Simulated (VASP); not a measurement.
# C (Fd-3m) in VASP: a series of runs

Runs on C. Level: r2SCAN+rVV10. Tasks: relaxation of cell and atoms, single point.

Everything below comes from runs of VASP 6.6.1. Logs are shortened: lines on timing, memory, paths and dates and some standing lists are left out, and cuts for length are marked.

## (1) The cell of the first run

It takes space group Fd-3m (No. 227, cubic). The conventional cell has a = 3.560 Å, b = 3.560 Å, c = 3.560 Å, α = 90.00°, β = 90.00°, γ = 90.00°. Within 2.1 Å of C (site symmetry -43m) lie 4 C at 1.54 Å.

## (2) Relaxation of cell and atoms, r2SCAN+rVV10

Input file POSCAR:

```
C
1.0
    0.0000000000      1.7800000000      1.7800000000
    1.7800000000      0.0000000000      1.7800000000
    1.7800000000      1.7800000000      0.0000000000
C
2
Direct
    0.0000000000      0.0000000000      0.0000000000
    0.2500000000      0.2500000000      0.2500000000
```

Input file INCAR.step1:

```
SYSTEM = C
PREC = Accurate
ENCUT = 660
ISMEAR = 0
SIGMA = 0.02
LREAL = .FALSE.
LASPH = .TRUE.
NELM = 120
GGA = PE
ALGO = Normal
EDIFF = 1E-5
LWAVE = .TRUE.
LCHARG = .FALSE.
GGA_COMPAT = .FALSE.
IBRION = 2
ISIF = 3
EDIFFG = -0.005
NELMIN = 4
NSW = 100
```

Input file INCAR.step2:

```
SYSTEM = C
PREC = Accurate
ENCUT = 660
EDIFF = 1E-7
ISMEAR = 0
SIGMA = 0.02
LREAL = .FALSE.
LASPH = .TRUE.
NELM = 120
ALGO = Normal
ISIF = 3
LWAVE = .FALSE.
LCHARG = .FALSE.
METAGGA = R2SCAN
LMIXTAU = .TRUE.
LUSE_VDW = .TRUE.
IVDW_NL = 2
BPARAM = 11.95
CPARAM = 0.0093
IBRION = 2
NSW = 100
EDIFFG = -0.002
ISTART = 1
GGA_COMPAT = .FALSE.
NELMIN = 4
```

Input file KPOINTS:

```
Automatic mesh
0
G
  12 12 12
  0 0 0
```

Potentials or basis: VASP PAW PBE potentials, release 64 (C).

Run with:

```sh
$ cat potpaw_PBE.64/C/POTCAR > POTCAR
$ cp INCAR.step1 INCAR
$ mpirun -np 1 vasp_std > vasp.out
$ cp INCAR.step2 INCAR
$ mpirun -np 1 vasp_std > vasp.out
```

OUTCAR:

```text
SYSTEM = C
   PREC = Accurate
   ENCUT = 660
   EDIFF = 1E-7
   ISMEAR = 0
   LREAL = .FALSE.
   LASPH = .TRUE.
   NELM = 120
   ISIF = 3
   METAGGA = R2SCAN
   IVDW_NL = 2
   BPARAM = 11.95
   IBRION = 2
   NSW = 100
   EDIFFG = -0.002
   ISTART = 1
   NELMIN = 4

 ion  position               nearest neighbor table
   1  0.000  0.000  0.000-   2 1.54   2 1.54   2 1.54   2 1.54
   2  0.250  0.250  0.250-   1 1.54   1 1.54   1 1.54   1 1.54

  LATTYP: Found a face centered cubic cell.
 ALAT       =     3.5600000000

  Lattice vectors:

 A1 = (   0.0000000000,   1.7800000000,   1.7800000000)
 A2 = (   1.7800000000,   0.0000000000,   1.7800000000)
 A3 = (   1.7800000000,   1.7800000000,   0.0000000000)

Analysis of symmetry for initial positions (statically):
=====================================================================
 Subroutine PRICEL returns:
 Original cell was already a primitive cell.

 Routine SETGRP: Setting up the symmetry group for a
 face centered cubic supercell.

 Subroutine GETGRP returns: Found 48 space group operations
 (whereof 24 operations were pure point group operations)
 out of a pool of 48 trial point group operations.

The static configuration has the point symmetry T_d .
 The point group associated with its full space group is O_h .

Analysis of symmetry for dynamics (positions and initial velocities):
=====================================================================
 Subroutine PRICEL returns:
 Original cell was already a primitive cell.

 Routine SETGRP: Setting up the symmetry group for a
 face centered cubic supercell.

 Subroutine GETGRP returns: Found 48 space group operations
 (whereof 24 operations were pure point group operations)
 out of a pool of 48 trial point group operations.

The dynamic configuration has the point symmetry T_d .
 The point group associated with its full space group is O_h .

 Subroutine INISYM returns: Found 48 space group operations
 (whereof 24 operations are pure point group operations),
 and found     1 'primitive' translations

----------------------------------------------------------------------------------------

                                     Primitive cell

  volume of cell :      11.2795

  direct lattice vectors                    reciprocal lattice vectors
     0.000000000  1.780000000  1.780000000    -0.280898876  0.280898876  0.280898876
[... 97 lines left out ...]
   NELECT =       8.0000    total number of electrons
   NUPDOWN=      -1.0000    fix difference up-down
   EMIN   =  10.00;   EMAX   =-10.00  energy-range for DOS
   EFERMI =   0.00;   METHOD = LEGACY
   ISMEAR =     0;   SIGMA  =   0.02  broadening in eV -4-tet -1-fermi 0-gaus
   EFERMI_NEDOS =   21; number of points for ismear=-14 and -15
   IALGO  =     38    algorithm
   IMIX   =      4    mixing-type and parameters
     AMIX     =   0.40;   BMIX     =  1.00
     AMIX_MAG =   1.60;   BMIX_MAG =  1.00
  volume/ion in A,a.u.               =       5.64        38.06
  Fermi-wavevector in a.u.,A,eV,Ry     =   1.459962  2.758928 29.000661  2.131488
  Thomas-Fermi vector in A             =   2.576467
   LORBIT       =      0    0 simple, 1 ext, 2 COOP (PROOUT), +10 PAW based schemes
   METAGGA = R2SCAN    functional components
   LHFCALC =     F    Hartree Fock is set to
   AEXX    =    0.0000 exact exchange contribution
   IVDW_NL    =     2    kernel type
   BPARAM     =11.9500
   IVDW    =     0    specifies the selected vdW correction
   LEPSILON=     F    determine dielectric tensor
   LRPA    =     F    only Hartree local field effects (RPA)
 conjugate gradient relaxation of ions
 non-spin polarized calculation
 Gauss-broadening in eV      SIGMA  =   0.02
  energy-cutoff  :      660.00
  volume of cell :       11.28
 maximum number of plane-waves:       448
 NGX is ok and might be reduce to    24

--------------------------------------- Ionic step        1  -------------------------------------------

 number of electron       8.0000000 magnetization

 Free energy of the ion-electron system (eV)
  ---------------------------------------------------
  ext. energy  EPLUGINS =         0.00000000
  ---------------------------------------------------
  free energy    TOTEN  =       -19.59296237 eV

  energy without entropy =      -19.59296237  energy(sigma->0) =      -19.59296237

------------------------ aborting loop because EDIFF is reached ----------------------------------------

  FORCE on cell =-STRESS in cart. coord.  units (eV):
  Direction    XX          YY          ZZ          XY          YZ          ZX
  --------------------------------------------------------------------------------------
  -------------------------------------------------------------------------------------
  Total       -0.0461183     -0.0461183     -0.0461183      0.0000000      0.0000000      0.0000000
  in kB       -6.5507945     -6.5507945     -6.5507945      0.0000000      0.0000000      0.0000000
  external PRESSURE =      -6.5507945 kB  Pullay stress =       0.0000000 kB
[... 59 lines left out ...]
--------------------------------------- Ionic step        3  -------------------------------------------

 number of electron       8.0000000 magnetization

 Free energy of the ion-electron system (eV)
  ---------------------------------------------------
  ext. energy  EPLUGINS =         0.00000000
  ---------------------------------------------------
  free energy    TOTEN  =       -19.59299669 eV

  energy without entropy =      -19.59299669  energy(sigma->0) =      -19.59299669

 E-fermi :   9.9546     XC(G=0): -14.3281

 val. band max:        9.8200540168   @ k =   0.0000   0.0000   0.0000
 cond. band min:      14.1531583400   @ k =   0.3333   0.3333   0.0000
 fundamental gap:      4.3331043232
 Fermi energy:         9.9545903288

 k-point     1 :       0.0000    0.0000    0.0000
  band No.  band energies     occupation
      1     -12.9891      2.00000
      2       9.8201      2.00000
      3       9.8201      2.00000
      4       9.8201      2.00000
      5      15.6689      0.00000
      6      15.6689      0.00000
      7      15.6689      0.00000
      8      23.8001      0.00000
[... 243 lines left out ...]
 k-point    24 :      -0.4167    0.1667    0.0000
  band No.  band energies     occupation
      1      -6.5453      2.00000
      2      -3.4627      2.00000
      3       3.9651      2.00000
      4       5.9838      2.00000
      5      17.7320      0.00000
      6      20.6220      0.00000
      7      21.6179      0.00000
      8      26.2725      0.00000

 [... further k-points ...]
[... 5 lines left out ...]
  --------------------------------------------------------------------------------------
  -------------------------------------------------------------------------------------
  Total        0.0005704      0.0005704      0.0005704      0.0000000      0.0000000     -0.0000000
  in kB        0.0811385      0.0811385      0.0811385      0.0000000      0.0000000     -0.0000000
  external PRESSURE =       0.0811385 kB  Pullay stress =       0.0000000 kB
[... 17 lines left out ...]
  FREE ENERGIE OF THE ION-ELECTRON SYSTEM (eV)
  ---------------------------------------------------
  free  energy   TOTEN  =       -19.5929966941 eV

  energy  without entropy=      -19.5929966941  energy(sigma->0) =      -19.59299669

 reached required accuracy - stopping structural energy minimisation
```

OUTCAR.step1:

```text
SYSTEM = C
   PREC = Accurate
   ENCUT = 660
   ISMEAR = 0
   LREAL = .FALSE.
   LASPH = .TRUE.
   NELM = 120
   GGA = PE
   EDIFF = 1E-5
   IBRION = 2
   ISIF = 3
   EDIFFG = -0.005
   NELMIN = 4
   NSW = 100
[... 551 lines left out ...]
 fundamental gap:      4.1463348557
 Fermi energy:         9.8596072626

 k-point     1 :       0.0000    0.0000    0.0000
  band No.  band energies     occupation
      1     -11.7522      2.00000
      2       9.6746      2.00000
      3       9.6746      2.00000
      4       9.6746      2.00000
      5      15.2556      0.00000
      6      15.2556      0.00000
      7      15.2556      0.00000
      8      22.9230      0.00000
[... 282 lines left out ...]
  FREE ENERGIE OF THE ION-ELECTRON SYSTEM (eV)
  ---------------------------------------------------
  free  energy   TOTEN  =       -18.1941163460 eV

  energy  without entropy=      -18.1941163460  energy(sigma->0) =      -18.19411635

 reached required accuracy - stopping structural energy minimisation
```

OSZICAR.step1:

```text
N       E                     dE             d eps       ncg     rms          rms(c)
DAV:   1     0.327750256262E+01    0.32775E+01   -0.57935E+03  1192   0.120E+03
DAV:   2    -0.187176579469E+02   -0.21995E+02   -0.21501E+02  1880   0.127E+02
DAV:   3    -0.188406300558E+02   -0.12297E+00   -0.12297E+00  1240   0.127E+01
[... 15 lines left out ...]
       N       E                     dE             d eps       ncg     rms          rms(c)
DAV:   1    -0.181947035216E+02   -0.26015E-02   -0.40067E-02  1376   0.208E+00    0.183E-01
DAV:   2    -0.181942848268E+02    0.41869E-03   -0.34099E-04  1256   0.183E-01    0.949E-02
DAV:   3    -0.181941166817E+02    0.16815E-03   -0.34578E-04  1280   0.148E-01    0.145E-02
DAV:   4    -0.181941163460E+02    0.33571E-06   -0.65584E-07   680   0.116E-02
   3 F= -.18194116E+02 E0= -.18194116E+02  d E =-.131066E-02
```

Run time: 1.7 min. Hardware: 1 thread of Intel Xeon (Emerald Rapids), shared host; peak memory 0.21 GiB.

What came out:

- Free energy: -19.5930 eV
- Relaxed volume: 5.63 Å³/atom
- Relaxed cell: a = 2.516 Å, b = 2.516 Å, c = 2.516 Å, α = 60.00°, β = 60.00°, γ = 60.00°
- Space group after relaxing (to 0.1 Å): Fd-3m (No. 227)
- Energy gained by relaxing: 0.0 meV/atom
- Ionic steps: 3
- Pressure after relaxing: 0.0 GPa
- Band gap on the k mesh: 4.33 eV (least direct gap 5.85 eV)

Final structure:
```
C
1.0
     0.00000    1.77913    1.77913
     1.77913    0.00000    1.77913
     1.77913    1.77913    0.00000
C
2
Direct
  0.00000 0.00000 0.00000
  0.25000 0.25000 0.25000
```

Caveat: the PAW data sets were made with another functional, which shifts forces and pressure a little.

## (3) Single point, r2SCAN+rVV10

POSCAR is that of step 2.

Input file INCAR.step1:

```
SYSTEM = C
PREC = Accurate
ENCUT = 660
ISMEAR = 0
SIGMA = 0.1
LREAL = .False.
LASPH = .True.
NELM = 120
NBANDS = 11
GGA = PE
ALGO = Normal
EDIFF = 1E-5
LWAVE = .True.
LCHARG = .False.
GGA_COMPAT = .False.
```

Input file INCAR.step2:

```
SYSTEM = C
PREC = Accurate
ENCUT = 660
EDIFF = 1E-6
ISMEAR = 0
SIGMA = 0.1
LREAL = .False.
LASPH = .True.
NELM = 120
ALGO = Normal
ISIF = 2
LWAVE = .False.
LCHARG = .True.
METAGGA = R2SCAN
LMIXTAU = .True.
LUSE_VDW = .True.
IVDW_NL = 2
BPARAM = 11.95
CPARAM = 0.0093
LELF = .True.
LVHAR = .True.
NBANDS = 11
ISTART = 1
GGA_COMPAT = .False.
```

Input file KPOINTS:

```
Automatic mesh
0
Gamma
  8 8 8
  0 0 0
```

Potentials or basis: VASP PAW PBE potentials, release 64 (C).

Run with:

```sh
$ cat potpaw_PBE.64/C/POTCAR > POTCAR
$ cp INCAR.step1 INCAR
$ mpirun -np 1 vasp_std > vasp.out
$ cp INCAR.step2 INCAR
$ mpirun -np 1 vasp_std > vasp.out
```

Wall time 39 s (1 thread of Intel Xeon 8481C, shared host); peak memory 0.2 GiB.

The run converged. Its results:

```
Free energy            : -19.5920 eV
Pressure               : -0.7 GPa
Band gap on the k mesh : 4.31 eV (least direct gap 5.84 eV)
```

Levels at points of the mesh, in eV from the valence-band top:
```
           k point  band 1  band 2  band 3  band 4  band 5  band 6  band 7  band 8
(0.00, 0.00, 0.00)  -22.79    0.00    0.00    0.00    5.84    5.84    5.84   13.94
(0.50, 0.00, 0.00)  -16.80  -14.13   -2.99   -2.99    8.89    8.89    9.19   16.71
(0.50, 0.50, 0.00)  -13.64  -13.64   -6.70   -6.70    4.98    4.98   17.96   17.96
```

Caveat: the PAW data sets were made with another functional, which shifts forces and pressure a little. A k mesh can miss the band edges.
